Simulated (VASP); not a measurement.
# SiGe3 (R3m) in VASP: notebook

Runs on SiGe3. Level: PBE. Tasks: single point.

Program: VASP 6.6.1. These are calculated values, not measurements. Logs are shortened: lines on timing, memory, paths and dates and some standing lists are left out, and cuts for length are marked.

### 1 The cell of the first run

The structure is trigonal, space group R3m (No. 160). Conventional cell: a = 3.933 Å, b = 3.933 Å, c = 19.260 Å, α = 90.00°, β = 90.00°, γ = 120.00°. Si (site symmetry 3m) has 4 Ge at 2.37 to 2.40 Å within 3.1 Å. Ge (site symmetry 3m) has 4 Ge at 2.42 to 2.44 Å within 3.2 Å. Ge (site symmetry 3m) has 3 Si at 2.40 Å and 1 Ge at 2.44 Å within 3.2 Å. Within 3.1 Å of Ge (site symmetry 3m) lie 1 Si at 2.37 Å and 3 Ge at 2.42 Å.

### 2 Single point, PBE (21.50 Å³/atom)

File INCAR:

```
SYSTEM = SiGe3
ALGO = Normal
EDIFF = 1E-6
ENCUT = 520
GGA = PE
ISIF = 2
ISMEAR = 0
LASPH = .True.
LCHARG = .True.
LELF = .True.
LREAL = .False.
LVHAR = .True.
LWAVE = .False.
NBANDS = 31
NELM = 80
PREC = Accurate
SIGMA = 0.01
```

File KPOINTS:

```
k-points
0
Gamma
  6 6 6
  0 0 0
```

File POSCAR:

```
SiGe3
1.0
    1.9663182380      1.1352543640      6.4199437206
   -1.9663182380      1.1352543640      6.4199437206
    0.0000000000     -2.2705087280      6.4199437206
Si Ge
1 3
Direct
    1.0000089734      0.0000089734      0.0000089734
    0.5000418458      0.5000418458      0.5000418458
    0.3732519593      0.3732519593      0.3732519593
    0.8766972216      0.8766972216      0.8766972216
```

Potentials or basis: VASP PAW PBE potentials, release 64 (Si, Ge_d).

Run with:

```sh
cat potpaw_PBE.64/Si/POTCAR potpaw_PBE.64/Ge_d/POTCAR > POTCAR
mpirun -np 1 vasp_std > vasp.out
```

OUTCAR:

```text
SYSTEM = SiGe3
   EDIFF = 1E-6
   ENCUT = 520
   GGA = PE
   ISIF = 2
   ISMEAR = 0
   LASPH = .True.
   LREAL = .False.
   NELM = 80
   PREC = Accurate

 ion  position               nearest neighbor table
   1  0.000  0.000  0.000-   4 2.37   3 2.40   3 2.40   3 2.40
   2  0.500  0.500  0.500-   4 2.42   4 2.42   4 2.42   3 2.44
   3  0.373  0.373  0.373-   1 2.40   1 2.40   1 2.40   2 2.44
   4  0.877  0.877  0.877-   1 2.37   2 2.42   2 2.42   2 2.42

  LATTYP: Found a trigonal (rhomboedric) cell.
 ALAT       =     6.8096172624
 COS(alpha) =     0.8332398778

  Lattice vectors:

 A1 = (   1.9663182380,   1.1352543640,   6.4199437206)
 A2 = (  -1.9663182380,   1.1352543640,   6.4199437206)
 A3 = (   0.0000000000,  -2.2705087280,   6.4199437206)

Analysis of symmetry for initial positions (statically):
=====================================================================
 Subroutine PRICEL returns:
 Original cell was already a primitive cell.

 Routine SETGRP: Setting up the symmetry group for a
 trigonal (rhombohedral) supercell.

 Subroutine GETGRP returns: Found  6 space group operations
 (whereof  6 operations were pure point group operations)
 out of a pool of 12 trial point group operations.

The static configuration has the point symmetry C_3v.

Analysis of symmetry for dynamics (positions and initial velocities):
=====================================================================
 Subroutine PRICEL returns:
 Original cell was already a primitive cell.

 Routine SETGRP: Setting up the symmetry group for a
 trigonal (rhombohedral) supercell.

 Subroutine GETGRP returns: Found  6 space group operations
 (whereof  6 operations were pure point group operations)
 out of a pool of 12 trial point group operations.

The dynamic configuration has the point symmetry C_3v.

 Subroutine INISYM returns: Found  6 space group operations
 (whereof  6 operations are pure point group operations),
 and found     1 'primitive' translations

----------------------------------------------------------------------------------------

                                     Primitive cell

  volume of cell :      85.9863

  direct lattice vectors                    reciprocal lattice vectors
     1.966318238  1.135254364  6.419943721     0.254282339  0.146809977  0.051921535
    -1.966318238  1.135254364  6.419943721    -0.254282339  0.146809977  0.051921535
     0.000000000 -2.270508728  6.419943721     0.000000000 -0.293619953  0.051921535

  length of vectors
     6.809617262  6.809617262  6.809617262     0.298175322  0.298175322  0.298175322

  position of ions in fractional coordinates (direct lattice)
     0.000008973  0.000008973  0.000008973
     0.500041846  0.500041846  0.500041846
     0.373251959  0.373251959  0.373251959
     0.876697222  0.876697222  0.876697222

  ion indices of the primitive-cell ions
   primitive index   ion index
                 1           1
                 2           2
                 3           3
                 4           4

----------------------------------------------------------------------------------------

 KPOINTS: k-points

Automatic generation of k-mesh.
 Grid dimensions read from file:
 generate k-points for:    6    6    6

 Generating k-lattice:

  Cartesian coordinates                     Fractional coordinates (reciprocal lattice)
     0.042380390  0.024468329  0.008653589     0.166666667  0.000000000  0.000000000
    -0.042380390  0.024468329  0.008653589     0.000000000  0.166666667  0.000000000
     0.000000000 -0.048936659  0.008653589     0.000000000  0.000000000  0.166666667

  Length of vectors
     0.049695887  0.049695887  0.049695887

  Shift w.r.t. Gamma in fractional coordinates (k-lattice)
     0.000000000  0.000000000  0.000000000

 Subroutine IBZKPT returns following result:
 ===========================================

 Found     32 irreducible k-points:

 Following reciprocal coordinates:
            Coordinates               Weight
  0.000000  0.000000  0.000000      1.000000
  0.166667  0.000000  0.000000      6.000000
  0.333333 -0.000000  0.000000      6.000000
  0.500000  0.000000 -0.000000      3.000000
  0.166667  0.166667  0.000000      6.000000
  0.333333  0.166667 -0.000000     12.000000
[... 16 lines left out ...]
  0.500000  0.500000  0.166667      6.000000
 -0.333333  0.500000  0.166667     12.000000
 [... further k-points ...]
   k-points           NKPTS =     32   k-points in BZ     NKDIM =     32   number of bands    NBANDS=     31
   number of dos      NEDOS =    301   number of ions     NIONS =      4
   total plane-waves  NPLWV = 157464
   dimension x,y,z NGX =    54 NGY =   54 NGZ =   54
   dimension x,y,z NGXF=   108 NGYF=  108 NGZF=  108
   ions per type =               1   3
   NGX,Y,Z   is equivalent  to a cutoff of  13.18, 13.18, 13.18 a.u.
   NGXF,Y,Z  is equivalent  to a cutoff of  26.37, 26.37, 26.37 a.u.
 SYSTEM =  SiGe3
   PREC   = accura    normal or accurate (medium, high low for compatibility)
   ISTART =      0    job   : 0-new  1-cont  2-samecut
   ICHARG =      2    charge: 1-file 2-atom 10-const
   ISPIN  =      1    spin polarized calculation?
   LNONCOLLINEAR =      F non collinear calculations
   LSORBIT =      F    spin-orbit coupling
   LASPH  =      T    aspherical Exc in radial PAW
   ENCUT  =  520.0 eV  38.22 Ry    6.18 a.u.  12.66 12.66 12.66*2*pi/ulx,y,z
   NELM   =     80;   NELMIN=  2; NELMDL= -5     # of ELM steps
   EDIFF  = 0.1E-05   stopping-criterion for ELM
   LREAL  =      F    real-space projection
   EDIFFG = 0.1E-04   stopping-criterion for IOM
   NSW    =      0    number of steps for IOM
   IBRION =     -1    ionic relax: 0-MD 1-quasi-New 2-CG
   NFREE  =      0    steps in history (QN), initial steepest desc. (CG)
   ISIF   =      2    stress and relaxation
   ISYM   =      2    0-nonsym 1-usesym 2-fastsym
   POTIM  = 0.5000    time-step for ionic-motion
   TEBEG  =    0.0;   TEEND  =   0.0 temperature during run
   PSTRESS=    0.0 pullay stress
   NELECT =      46.0000    total number of electrons
   NUPDOWN=      -1.0000    fix difference up-down
   EMIN   =  10.00;   EMAX   =-10.00  energy-range for DOS
   EFERMI =   0.00;   METHOD = LEGACY
   ISMEAR =     0;   SIGMA  =   0.01  broadening in eV -4-tet -1-fermi 0-gaus
   EFERMI_NEDOS =   21; number of points for ismear=-14 and -15
   IALGO  =     38    algorithm
   IMIX   =      4    mixing-type and parameters
     AMIX     =   0.40;   BMIX     =  1.00
     AMIX_MAG =   1.60;   BMIX_MAG =  1.00
  volume/ion in A,a.u.               =      21.50       145.07
  Fermi-wavevector in a.u.,A,eV,Ry     =   1.328977  2.511403 24.030353  1.766181
  Thomas-Fermi vector in A             =   2.458174
   LORBIT       =      0    0 simple, 1 ext, 2 COOP (PROOUT), +10 PAW based schemes
   GGA     = PE    functional components
   LHFCALC =     F    Hartree Fock is set to
   AEXX    =    0.0000 exact exchange contribution
   IVDW    =     0    specifies the selected vdW correction
   LEPSILON=     F    determine dielectric tensor
   LRPA    =     F    only Hartree local field effects (RPA)
 non-spin polarized calculation
 Gauss-broadening in eV      SIGMA  =   0.01
  energy-cutoff  :      520.00
  volume of cell :       85.99
 maximum number of plane-waves:      2340
 NGX is ok and might be reduce to    54
   NGX = 25   NGY = 25   NGZ = 25

 number of electron      45.9999988 magnetization

 Free energy of the ion-electron system (eV)
  ---------------------------------------------------
  ext. energy  EPLUGINS =         0.00000000
  ---------------------------------------------------
  free energy    TOTEN  =       -18.79869030 eV

  energy without entropy =      -18.79869030  energy(sigma->0) =      -18.79869030

 E-fermi :   5.5335     XC(G=0):  -9.9108

 val. band max:        5.4336412157   @ k =   0.0000   0.0000   0.0000
 cond. band min:       5.8343406389   @ k =   0.5000   0.5000  -0.0000
 fundamental gap:      0.4006994233
 Fermi energy:         5.5334637300

 k-point     1 :       0.0000    0.0000    0.0000
  band No.  band energies     occupation
      1     -19.2891      2.00000
      2     -19.2891      2.00000
      3     -19.2797      2.00000
      4     -19.2165      2.00000
      5     -19.2165      2.00000
      6     -19.1482      2.00000
[... 23 lines left out ...]
     30       9.0812      0.00000
     31      12.2451      0.00000

 k-point     2 :       0.1667    0.0000    0.0000
  band No.  band energies     occupation
      1     -19.3004      2.00000
      2     -19.2953      2.00000
      3     -19.2697      2.00000
      4     -19.2063      2.00000
      5     -19.2040      2.00000
      6     -19.1482      2.00000
[... 23 lines left out ...]
     30      10.1015      0.00000
     31      12.6267      0.00000

 k-point     3 :       0.3333   -0.0000    0.0000
  band No.  band energies     occupation
      1     -19.3038      2.00000
      2     -19.3020      2.00000
      3     -19.2607      2.00000
      4     -19.1997      2.00000
      5     -19.1870      2.00000
      6     -19.1495      2.00000
[... 23 lines left out ...]
     30      11.9528      0.00000
     31      12.0865      0.00000

 k-point     4 :       0.5000    0.0000   -0.0000
  band No.  band energies     occupation
      1     -19.3037      2.00000
      2     -19.3020      2.00000
      3     -19.2529      2.00000
      4     -19.2079      2.00000
      5     -19.1812      2.00000
      6     -19.1512      2.00000
[... 23 lines left out ...]
     30      11.3092      0.00000
     31      11.9272      0.00000

 k-point     5 :       0.1667    0.1667    0.0000
  band No.  band energies     occupation
      1     -19.3002      2.00000
      2     -19.2952      2.00000
      3     -19.2699      2.00000
      4     -19.2062      2.00000
      5     -19.2041      2.00000
      6     -19.1479      2.00000
[... 23 lines left out ...]
     30      10.3108      0.00000
     31      11.8734      0.00000
[... 542 lines left out ...]
     30      11.7866      0.00000
     31      13.1583      0.00000

 k-point    22 :      -0.1667    0.3333    0.1667
  band No.  band energies     occupation
      1     -19.3149      2.00000
      2     -19.3013      2.00000
      3     -19.2489      2.00000
      4     -19.1920      2.00000
      5     -19.1800      2.00000
      6     -19.1454      2.00000
[... 23 lines left out ...]
     30      12.2051      0.00000
     31      12.4885      0.00000

 k-point    23 :       0.5000    0.5000    0.1667
  band No.  band energies     occupation
      1     -19.3024      2.00000
      2     -19.3019      2.00000
      3     -19.2622      2.00000
      4     -19.2006      2.00000
      5     -19.1874      2.00000
      6     -19.1472      2.00000
[... 23 lines left out ...]
     30      12.9670      0.00000
     31      13.0974      0.00000

 k-point    24 :      -0.3333    0.5000    0.1667
  band No.  band energies     occupation
      1     -19.3151      2.00000
      2     -19.3004      2.00000
      3     -19.2499      2.00000
      4     -19.1921      2.00000
      5     -19.1800      2.00000
      6     -19.1442      2.00000
[... 23 lines left out ...]
     30      12.7051      0.00000
     31      13.1663      0.00000

 [... further k-points ...]

------------------------ aborting loop because EDIFF is reached ----------------------------------------

  FORCE on cell =-STRESS in cart. coord.  units (eV):
  Direction    XX          YY          ZZ          XY          YZ          ZX
  --------------------------------------------------------------------------------------
  -------------------------------------------------------------------------------------
  Total        2.5426631      2.5426631      2.4095740     -0.0000000     -0.0000000      0.0000000
  in kB       47.3772607     47.3772607     44.8974213     -0.0000000     -0.0000000      0.0000000
  external PRESSURE =      46.5506476 kB  Pullay stress =       0.0000000 kB

 VOLUME and BASIS-vectors are now :
 -----------------------------------------------------------------------------
  energy-cutoff  :      520.00
  volume of cell :       85.99
      direct lattice vectors                 reciprocal lattice vectors
     1.966318238  1.135254364  6.419943721     0.254282339  0.146809977  0.051921535
    -1.966318238  1.135254364  6.419943721    -0.254282339  0.146809977  0.051921535
     0.000000000 -2.270508728  6.419943721     0.000000000 -0.293619953  0.051921535

 POSITION                                       TOTAL-FORCE (eV/Angst)
 -----------------------------------------------------------------------------------
      0.00000      0.00000      0.00017         0.000000      0.000000      0.039402
      0.00000      0.00000      9.63072         0.000000      0.000000     -0.030209
      0.00000      0.00000      7.18877         0.000000     -0.000000     -0.009906
      0.00000      0.00000     16.88504         0.000000     -0.000000      0.000713
 -----------------------------------------------------------------------------------
    total drift:                                0.000000      0.000000      0.000206

  FREE ENERGIE OF THE ION-ELECTRON SYSTEM (eV)
  ---------------------------------------------------
  free  energy   TOTEN  =       -18.7986902993 eV

  energy  without entropy=      -18.7986902993  energy(sigma->0) =      -18.79869030
```

Run time: 94 s. Hardware: 1 thread of Intel Xeon 6975P-C (Granite Rapids), shared host; peak memory 0.41 GiB.

What came out:

```
Free energy            : -18.7987 eV
Pressure               : 4.7 GPa
Largest force          : 0.039 eV/Å
Band gap on the k mesh : 0.40 eV (least direct gap 0.50 eV)
```

Forces on the atoms (eV/Å):
```
Si   0.000  0.000  0.039
Ge   0.000  0.000 -0.030
Ge   0.000  0.000 -0.010
Ge   0.000  0.000  0.001
```

Stress tensor (GPa, compression positive):
```
4.74 0.00 0.00
0.00 4.74 0.00
0.00 0.00 4.49
```

Levels at points of the mesh, in eV from the valence-band top:
| k point | band 21 | band 22 | band 23 | band 24 | band 25 | band 26 |
| --- | --- | --- | --- | --- | --- | --- |
| (0.00, 0.00, 0.00) | -0.06 | 0.00 | 0.00 | 0.50 | 1.10 | 2.48 |
| (0.50, 0.00, 0.00) | -3.76 | -2.57 | -2.32 | 1.22 | 1.64 | 4.29 |
| (0.50, 0.50, 0.00) | -3.13 | -1.41 | -1.41 | 0.40 | 0.66 | 0.90 |
| (0.50, 0.50, 0.50) | -1.09 | -0.72 | -0.72 | 1.03 | 1.13 | 3.34 |

Caveat: the cell stands under pressure. A k mesh can miss the band edges.

(Part 1 of 3 ends here.)
